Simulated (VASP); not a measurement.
# H8C5S3O3 in VASP: a series of runs

H8C5S3O3 is run at these levels: PBE+D3(BJ); tasks: single point.

Program: VASP 6.6.1. These are calculated values, not measurements. Logs are shortened: lines on timing, memory, paths and dates and some standing lists are left out, and cuts for length are marked.

## Step 1: The cell of the first run

The cell holds a disordered packing, 38 atoms: a = 9.086 Å, b = 9.086 Å, c = 9.086 Å, α = 90.00°, β = 90.00°, γ = 90.00°.

## Step 2: Single point, PBE+D3(BJ)

Contents of INCAR:

```
SYSTEM = H8C5S3O3
PREC = Accurate
ENCUT = 520
EDIFF = 1E-6
ISMEAR = -1
SIGMA = 0.05
LREAL = Auto
LASPH = .True.
NELM = 80
ALGO = Normal
ISIF = 2
LWAVE = .False.
LCHARG = .False.
GGA = PE
IVDW = 12
NBANDS = 89
```

Contents of KPOINTS:

```
Automatic mesh
0
Gamma
  1 1 1
  0 0 0
```

Contents of POSCAR:

```
H8C5S3O3
1.0
    9.0856030000      0.0000000000      0.0000000000
    0.0000000000      9.0856030000      0.0000000000
    0.0000000000      0.0000000000      9.0856030000
C H O S
10 16 6 6
Direct
    0.6151270312      0.8107221942      0.0152659103
    0.2386412878      0.3270338799      0.7024850194
    0.1575899805      0.8152018088      0.2690410312
    0.9364595834      0.1363035563      0.3630909253
    0.8784227090      0.4651755090      0.9561720890
    0.0340428698      0.0150457818      0.8202977832
    0.2938605176      0.7090228354      0.7628552557
    0.8900675057      0.6484434770      0.5419893429
    0.6062668598      0.2071739212      0.8969575272
    0.5005611625      0.4656267724      0.3364553789
    0.6786340984      0.9031101183     -0.0148916918
    0.6295894725      0.7965129007      0.1308994021
    0.6487956826      0.7082633921     -0.0357268527
    0.5029715694      0.8330212095     -0.0162674948
    0.3156422309      0.3689793622      0.7861008235
    0.1286981172      0.3617151223      0.7279538848
    0.2503851423      0.2067116514      0.7016155119
    0.2640331082      0.3712686984      0.5910890009
    0.1625868971      0.7869373117      0.3853128956
    0.0493968314      0.7898430077      0.2270735360
    0.2403362771      0.7473472041      0.2118736643
    0.1837302378      0.9324972707      0.2485910952
    0.8324378690      0.1185612006      0.2904925518
    1.0268333318      0.1668463832      0.2909658280
    0.9544991125      0.0385224844      0.4276766220
    0.9238242085      0.2275468122      0.4455840741
    0.8618250214      0.4447365794      0.8277381259
    0.0580919065     -0.0154530195      0.6978623213
    0.3748677991      0.7159458761      0.6642266892
    0.9850749587      0.5720588936      0.5161352527
    0.6222481876      0.1602315223      0.7802013801
    0.4212158511      0.5309278867      0.2675221447
    0.9110567565      0.5110282719      1.1194854100
   -0.0012437259      0.0309940903      0.9852840808
    0.1876155055      0.6987428352      0.8977720026
    0.7600155983      0.7580894741      0.5610414631
    0.5535130690      0.2485360630      1.0575852808
    0.6170201361      0.3806901974      0.4328166221
```

Potentials or basis: VASP PAW PBE potentials, release 64 (C, H, O, S).

The run is started by

```
> cat potpaw_PBE.64/C/POTCAR potpaw_PBE.64/H/POTCAR potpaw_PBE.64/O/POTCAR potpaw_PBE.64/S/POTCAR > POTCAR
> mpirun -np 1 vasp_gam > vasp.out
```

OUTCAR:

```text
SYSTEM = H8C5S3O3
   PREC = Accurate
   ENCUT = 520
   EDIFF = 1E-6
   ISMEAR = -1
   LREAL = Auto
   LASPH = .True.
   NELM = 80
   ISIF = 2
   GGA = PE
   IVDW = 12
 IVDW          = 12

 ion  position               nearest neighbor table
   1  0.615  0.811  0.015-  11 1.05  12 1.07  14 1.08  13 1.08
   2  0.239  0.327  0.702-  16 1.07  17 1.10  15 1.10  18 1.11
   3  0.158  0.815  0.269-  20 1.08  19 1.09  21 1.10  22 1.11
   4  0.936  0.136  0.363-  25 1.08  24 1.09  26 1.12  23 1.16
   5  0.878  0.465  0.956-  27 1.19  33 1.57
   6  0.034  0.015  0.820-  28 1.17  34 1.54
   7  0.294  0.709  0.763-  29 1.16  35 1.56
   8  0.890  0.648  0.542-  30 1.13  36 1.56
   9  0.606  0.207  0.897-  31 1.15  37 1.58
  10  0.501  0.466  0.336-  32 1.12  38 1.58
  11  0.679  0.903  0.985-   1 1.05
  12  0.630  0.797  0.131-   1 1.07
  13  0.649  0.708  0.964-   1 1.08
  14  0.503  0.833  0.984-   1 1.08
  15  0.316  0.369  0.786-   2 1.10
  16  0.129  0.362  0.728-   2 1.07
[... 20 lines left out ...]
  37  0.554  0.249  0.058-   9 1.58
  38  0.617  0.381  0.433-  10 1.58

  LATTYP: Found a simple cubic cell.
 ALAT       =     9.0856030000

  Lattice vectors:

 A1 = (   9.0856030000,   0.0000000000,   0.0000000000)
 A2 = (   0.0000000000,   9.0856030000,   0.0000000000)
 A3 = (   0.0000000000,   0.0000000000,   9.0856030000)

Analysis of symmetry for initial positions (statically):
=====================================================================
 Subroutine PRICEL returns:
 Original cell was already a primitive cell.

 Routine SETGRP: Setting up the symmetry group for a
 simple cubic supercell.

 Subroutine GETGRP returns: Found  1 space group operations
 (whereof  1 operations were pure point group operations)
 out of a pool of 48 trial point group operations.

The static configuration has the point symmetry C_1 .

Analysis of symmetry for dynamics (positions and initial velocities):
=====================================================================
 Subroutine PRICEL returns:
 Original cell was already a primitive cell.

 Routine SETGRP: Setting up the symmetry group for a
 simple cubic supercell.

 Subroutine GETGRP returns: Found  1 space group operations
 (whereof  1 operations were pure point group operations)
 out of a pool of 48 trial point group operations.

The dynamic configuration has the point symmetry C_1 .

 Subroutine INISYM returns: Found  1 space group operations
 (whereof  1 operations are pure point group operations),
 and found     1 'primitive' translations

----------------------------------------------------------------------------------------

                                     Primitive cell

  volume of cell :     750.0000

  direct lattice vectors                    reciprocal lattice vectors
     9.085603000  0.000000000  0.000000000     0.110064241  0.000000000  0.000000000
     0.000000000  9.085603000  0.000000000     0.000000000  0.110064241  0.000000000
     0.000000000  0.000000000  9.085603000     0.000000000  0.000000000  0.110064241

  length of vectors
     9.085603000  9.085603000  9.085603000     0.110064241  0.110064241  0.110064241

  position of ions in fractional coordinates (direct lattice)
     0.615127031  0.810722194  0.015265910
     0.238641288  0.327033880  0.702485019
     0.157589980  0.815201809  0.269041031
     0.936459583  0.136303556  0.363090925
     0.878422709  0.465175509  0.956172089
     0.034042870  0.015045782  0.820297783
[... 30 lines left out ...]
     0.553513069  0.248536063  0.057585281
     0.617020136  0.380690197  0.432816622

  ion indices of the primitive-cell ions
   primitive index   ion index
                 1           1
                 2           2
                 3           3
                 4           4
                 5           5
                 6           6
[... 30 lines left out ...]
                37          37
                38          38

----------------------------------------------------------------------------------------

 KPOINTS: Automatic mesh

Automatic generation of k-mesh.
 Grid dimensions read from file:
 generate k-points for:    1    1    1

 Generating k-lattice:

  Cartesian coordinates                     Fractional coordinates (reciprocal lattice)
     0.110064241  0.000000000  0.000000000     1.000000000  0.000000000  0.000000000
     0.000000000  0.110064241  0.000000000     0.000000000  1.000000000  0.000000000
     0.000000000  0.000000000  0.110064241     0.000000000  0.000000000  1.000000000

  Length of vectors
     0.110064241  0.110064241  0.110064241

  Shift w.r.t. Gamma in fractional coordinates (k-lattice)
     0.000000000  0.000000000  0.000000000

 Subroutine IBZKPT returns following result:
 ===========================================

 Found      1 irreducible k-points:

 Following reciprocal coordinates:
            Coordinates               Weight
  0.000000  0.000000  0.000000      1.000000
   k-points           NKPTS =      1   k-points in BZ     NKDIM =      1   number of bands    NBANDS=     89
   number of dos      NEDOS =    301   number of ions     NIONS =     38
   total plane-waves  NPLWV = 343000
   dimension x,y,z NGX =    70 NGY =   70 NGZ =   70
   dimension x,y,z NGXF=   140 NGYF=  140 NGZF=  140
   ions per type =              10  16   6   6
   NGX,Y,Z   is equivalent  to a cutoff of  12.81, 12.81, 12.81 a.u.
   NGXF,Y,Z  is equivalent  to a cutoff of  25.62, 25.62, 25.62 a.u.
 SYSTEM =  H8C5S3O3
   PREC   = accura    normal or accurate (medium, high low for compatibility)
   ISTART =      0    job   : 0-new  1-cont  2-samecut
   ICHARG =      2    charge: 1-file 2-atom 10-const
   ISPIN  =      1    spin polarized calculation?
   LNONCOLLINEAR =      F non collinear calculations
   LSORBIT =      F    spin-orbit coupling
   LASPH  =      T    aspherical Exc in radial PAW
   ENCUT  =  520.0 eV  38.22 Ry    6.18 a.u.  16.89 16.89 16.89*2*pi/ulx,y,z
   NELM   =     80;   NELMIN=  2; NELMDL= -5     # of ELM steps
   EDIFF  = 0.1E-05   stopping-criterion for ELM
   LREAL  =      T    real-space projection
   EDIFFG = 0.1E-04   stopping-criterion for IOM
   NSW    =      0    number of steps for IOM
   IBRION =     -1    ionic relax: 0-MD 1-quasi-New 2-CG
   NFREE  =      0    steps in history (QN), initial steepest desc. (CG)
   ISIF   =      2    stress and relaxation
   ISYM   =      2    0-nonsym 1-usesym 2-fastsym
   POTIM  = 0.5000    time-step for ionic-motion
   TEBEG  =    0.0;   TEEND  =   0.0 temperature during run
   PSTRESS=    0.0 pullay stress
   NELECT =     128.0000    total number of electrons
   NUPDOWN=      -1.0000    fix difference up-down
   EMIN   =  10.00;   EMAX   =-10.00  energy-range for DOS
   EFERMI =   0.00;   METHOD = LEGACY
   ISMEAR =    -1;   SIGMA  =   0.05  broadening in eV -4-tet -1-fermi 0-gaus
   EFERMI_NEDOS =   21; number of points for ismear=-14 and -15
   IALGO  =     38    algorithm
   IMIX   =      4    mixing-type and parameters
     AMIX     =   0.40;   BMIX     =  1.00
     AMIX_MAG =   1.60;   BMIX_MAG =  1.00
  volume/ion in A,a.u.               =      19.74       133.19
  Fermi-wavevector in a.u.,A,eV,Ry     =   0.908081  1.716024 11.219505  0.824610
  Thomas-Fermi vector in A             =   2.031964
   LORBIT       =      0    0 simple, 1 ext, 2 COOP (PROOUT), +10 PAW based schemes
   GGA     = PE    functional components
   LHFCALC =     F    Hartree Fock is set to
   AEXX    =    0.0000 exact exchange contribution
   IVDW    =    12    specifies the selected vdW correction
   LEPSILON=     F    determine dielectric tensor
   LRPA    =     F    only Hartree local field effects (RPA)
 non-spin polarized calculation
  energy-cutoff  :      520.00
  volume of cell :      750.00
 maximum number of plane-waves:     10099
 NGX is ok and might be reduce to    70
   NGX = 33   NGY = 33   NGZ = 33

 number of electron     128.0000004 magnetization

 Free energy of the ion-electron system (eV)
  ---------------------------------------------------
  ext. energy  EPLUGINS =         0.00000000
  ---------------------------------------------------
  free energy    TOTEN  =      -214.37403671 eV

  energy without entropy =     -214.37403671  energy(sigma->0) =     -214.37403671

 E-fermi :  -2.2246     XC(G=0):  -6.0363

 val. band max:       -3.5262263933   @ k =   0.0000   0.0000   0.0000
 cond. band min:       0.9926261528   @ k =   0.0000   0.0000   0.0000
 fundamental gap:      4.5188525461
 Fermi energy:        -2.2245995304

 k-point     1 :       0.0000    0.0000    0.0000
  band No.  band energies     occupation
      1     -25.8713      2.00000
      2     -25.6167      2.00000
      3     -25.4542      2.00000
      4     -25.1348      2.00000
      5     -25.0503      2.00000
      6     -24.8878      2.00000
[... 68 lines left out ...]
     75       1.8291      0.00000
     76       1.9202      0.00000
 [bands above 76 left out]

------------------------ aborting loop because EDIFF is reached ----------------------------------------

 Edisp (eV)   -1.96624

 E8    (eV) :    -0.5422

  FORCE on cell =-STRESS in cart. coord.  units (eV):
  Direction    XX          YY          ZZ          XY          YZ          ZX
  --------------------------------------------------------------------------------------
  -------------------------------------------------------------------------------------
  Total       7.21822     4.78419     4.24283    -5.52899    -0.63694    -2.27218
  in kB      15.41983    10.22016     9.06369   -11.81123    -1.36066    -4.85392
  external pressure =       11.57 kB  Pullay stress =        0.00 kB

 VOLUME and BASIS-vectors are now :
 -----------------------------------------------------------------------------
  energy-cutoff  :      520.00
  volume of cell :      750.00
      direct lattice vectors                 reciprocal lattice vectors
     9.085603000  0.000000000  0.000000000     0.110064241  0.000000000  0.000000000
     0.000000000  9.085603000  0.000000000     0.000000000  0.110064241  0.000000000
     0.000000000  0.000000000  9.085603000     0.000000000  0.000000000  0.110064241

 POSITION                                       TOTAL-FORCE (eV/Angst)
 -----------------------------------------------------------------------------------
      5.58880      7.36590      0.13870        -0.413476     -0.742809     -0.139479
      2.16820      2.97130      6.38250         0.938980     -0.085372     -0.523164
      1.43180      7.40660      2.44440         0.876748      0.164665     -0.231622
      8.50830      1.23840      3.29890        -1.778151      0.793449     -0.345448
      7.98100      4.22640      8.68740         0.285483      0.564927     -0.827949
      0.30930      0.13670      7.45290        -0.199982     -0.620259     -0.047977
[... 30 lines left out ...]
      5.02900      2.25810      0.52320         0.665280      0.093008     -0.693819
      5.60600      3.45880      3.93240        -0.453067      0.078078     -0.250519
 -----------------------------------------------------------------------------------
    total drift:                               -0.010340     -0.032720      0.021851

  FREE ENERGIE OF THE ION-ELECTRON SYSTEM (eV)
  ---------------------------------------------------
  free  energy   TOTEN  =      -216.3402803605 eV

  energy  without entropy=     -216.3402803605  energy(sigma->0) =     -216.34028036
```

Run time: 3.1 min. Hardware: 1 thread of Intel Xeon Platinum 8375C at 2.90GHz (Ice Lake), shared host; peak memory 0.65 GiB.

What came out:

- Free energy: -216.3403 eV
- Pressure: 1.2 GPa
- Largest force: 6.279 eV/Å
- Band gap on the k mesh: 4.52 eV
- Dispersion energy per atom: -0.052 eV

Forces in eV/Å, atoms in the order of the input:
```
C   -0.413 -0.743 -0.139
C    0.939 -0.085 -0.523
C    0.877  0.165 -0.232
C   -1.778  0.793 -0.345
C    0.285  0.565 -0.828
C   -0.200 -0.620 -0.048
C   -0.908 -0.168  1.202
C   -3.444  2.973  0.416
C   -1.577  0.261  2.727
C    4.209 -2.935  3.620
H    1.046  0.894 -0.688
H   -0.286 -0.080  1.107
H    0.318 -0.109 -0.441
H   -0.678  0.036  0.172
H   -0.076  0.157 -0.217
H   -0.735  0.020  0.311
H   -0.195  0.113 -0.128
H    0.133 -0.201  0.528
H    0.024  0.174  0.272
H   -0.516 -0.056 -0.222
H   -0.188  0.110  0.051
H   -0.127 -0.376  0.245
H    1.302  0.483  1.166
H    0.356 -0.198 -0.088
H    0.366 -0.596  0.021
H   -0.266 -0.423 -0.711
O   -0.057 -0.168  1.356
O    0.278  0.220 -0.970
O    0.851  0.109 -1.153
O    3.744 -3.141 -0.708
O    0.920 -0.478 -2.210
O   -3.807  2.898 -3.239
S   -0.240 -0.464 -0.451
S   -0.226  0.588  0.916
S    0.157 -0.102 -0.136
S   -0.300  0.216  0.312
S    0.665  0.093 -0.694
S   -0.453  0.078 -0.251
```

Stress tensor (GPa, compression positive):
```
 1.54 -1.18 -0.49
-1.18  1.02 -0.14
-0.49 -0.14  0.91
```

Levels at points of the mesh, in eV from the valence-band top:
```tsv
k point	band 62	band 63	band 64	band 65	band 66	band 67
(0.00, 0.00, 0.00)	-0.19	-0.14	0.00	4.52	4.67	4.71
```

Caveat: the k points lie up to 0.69 Å⁻¹ apart; the atoms stand as in a frame of molecular dynamics.

## Step 3: Single point, PBE+D3(BJ)

Contents of INCAR:

```
SYSTEM = H8C5S3O3
ALGO     = Normal         ! electronic algorithm
EDIFF    = 1E-6           ! SCF threshold, eV
ENCUT    = 520            ! plane-wave cutoff, eV
GGA      = PE             ! functional
ISIF     = 2              ! what is computed and relaxed
ISMEAR   = -1             ! smearing method
IVDW     = 12             ! dispersion correction
LASPH    = .True.         ! aspherical terms in the spheres
LCHARG   = .True.         ! write CHGCAR
LELF     = .True.         ! ELF
LREAL    = Auto         
LVHAR    = .True.       
LWAVE    = .False.        ! write WAVECAR
NBANDS   = 89             ! bands
NELM     = 80             ! most SCF steps
PREC     = Accurate       ! precision mode
SIGMA    = 0.05           ! smearing width, eV
```

Contents of KPOINTS:

```
k-points
0
Gamma
  1 1 1
  0 0 0
```

Contents of POSCAR:

```
H8C5S3O3
1.0
    9.0856030000      0.0000000000      0.0000000000
    0.0000000000      9.0856030000      0.0000000000
    0.0000000000      0.0000000000      9.0856030000
C H O S
10 16 6 6
Direct
    0.6128597078      0.8093133719      0.0154200002
    0.2481728510      0.3271329377      0.6988308866
    0.1685743918      0.8165666054      0.2868494254
    0.9341042086      0.1452737920      0.3649730238
    0.8839259210      0.4763030038      0.9545211253
    0.0262062958      0.0050959744      0.8173260487
    0.2980539652      0.7043230923      0.7590910587
    0.8918725593      0.6512170959      0.5321606062
    0.5863122128      0.1891343921      0.8902986406
    0.5018819334      0.4741127254      0.3413202184
    0.7029913149      0.8754179552     -0.0196684799
    0.6270469885      0.7894137571      0.1306242415
    0.6201019349      0.7072838203     -0.0436294652
    0.5080235181      0.8624744004      0.0145504927
    0.3063418025      0.3747247156      0.7933430505
    0.1306132350      0.3200337941      0.7242997520
    0.2868934511      0.2158579898      0.6734940983
    0.2708350783      0.3990379065      0.6040325557
    0.1778418009      0.7844828791      0.4021197052
    0.0558906217      0.8111184255      0.2472262986
    0.2214602597      0.7266551268      0.2265782469
    0.2247731934      0.9197628380      0.2602028726
    0.8258450210      0.1544751625      0.3021263421
    1.0352422398      0.1775336210      0.3079047147
    0.9514393266      0.0340979019      0.4118383777
    0.9143256645      0.2220876259      0.4586707123
    0.8553202248      0.4381437314      0.8329881902
    0.0574535339     -0.0091683513      0.6923370964
    0.3746476706      0.7164851909      0.6572596227
    0.9860105048      0.5686469021      0.5181824475
    0.6308992370      0.1627299806      0.7743789818
    0.4195098553      0.5337235184      0.2696683974
    0.9105284481      0.5052609056      1.1217527334
   -0.0085189723      0.0441247543      0.9830717895
    0.1939992315      0.6898606510      0.8963631803
    0.7584967118      0.7615454913      0.5648827051
    0.5566719127      0.2480297675      1.0535899488
    0.6140704145      0.3781477135      0.4371751660
```

Potentials or basis: VASP PAW PBE potentials, release 64 (C, H, O, S).

The run is started by

```
> cat potpaw_PBE.64/C/POTCAR potpaw_PBE.64/H/POTCAR potpaw_PBE.64/O/POTCAR potpaw_PBE.64/S/POTCAR > POTCAR
> mpirun -np 1 vasp_gam > vasp.out
```

Run time: 3.6 min. Hardware: 1 thread of Intel Xeon Platinum 8375C at 2.90GHz (Ice Lake), shared host; peak memory 0.67 GiB.

The run converged. Its results:

```
Free energy                : -216.4228 eV
Pressure                   : 0.1 GPa
Largest force              : 6.231 eV/Å
Band gap on the k mesh     : 4.52 eV
Dispersion energy per atom : -0.051 eV
```

Forces on the atoms (eV/Å):
```
C    0.162 -0.296  0.563
C    0.141  0.091 -0.060
C    0.393 -0.842 -0.404
C   -1.237  0.235  0.712
C   -0.548 -0.927 -0.484
C    0.101  0.808  0.401
C   -1.016 -0.085  1.270
C   -3.561  2.870  1.106
C    0.020  1.622  3.248
C    3.938 -3.371  3.458
H    0.576  0.931 -0.393
H    0.449 -0.459  0.968
H   -0.397 -0.651 -0.378
H   -0.817  0.453 -0.758
H    0.026 -0.238  0.072
H   -0.045  0.217 -0.138
H    0.179  0.015  0.072
H   -0.291 -0.136  0.034
H   -0.115  0.341  0.229
H   -0.428  0.467  0.174
H    0.356  0.038 -0.112
H   -0.194  0.035  0.138
H    1.396 -0.364  0.087
H   -0.291  0.160 -0.321
H   -0.284  0.303 -0.244
H    0.439 -0.304 -0.239
O    0.383  0.636  0.680
O   -0.168 -0.328  0.342
O    0.732  0.083 -0.960
O    2.331 -1.942 -0.615
O    0.168 -0.900 -2.003
O   -3.084  2.495 -2.694
S    0.143  0.251 -0.159
S    0.032 -0.373 -0.763
S    0.361 -0.019 -0.345
S    1.218 -0.899 -0.457
S   -0.174 -0.801 -1.332
S   -0.895  0.884 -0.696
```

Stress tensor (GPa, compression positive):
```
 0.29 -0.38  0.17
-0.38  0.25 -0.41
 0.17 -0.41 -0.11
```

Levels at points of the mesh, in eV from the valence-band top:
```
           k point  band 62  band 63  band 64  band 65  band 66  band 67
(0.00, 0.00, 0.00)    -0.20    -0.17     0.00     4.52     4.68     4.77
```

Caveat: the k points lie up to 0.69 Å⁻¹ apart; the atoms stand as in a frame of molecular dynamics.

(Continued in part 2 of 2.)
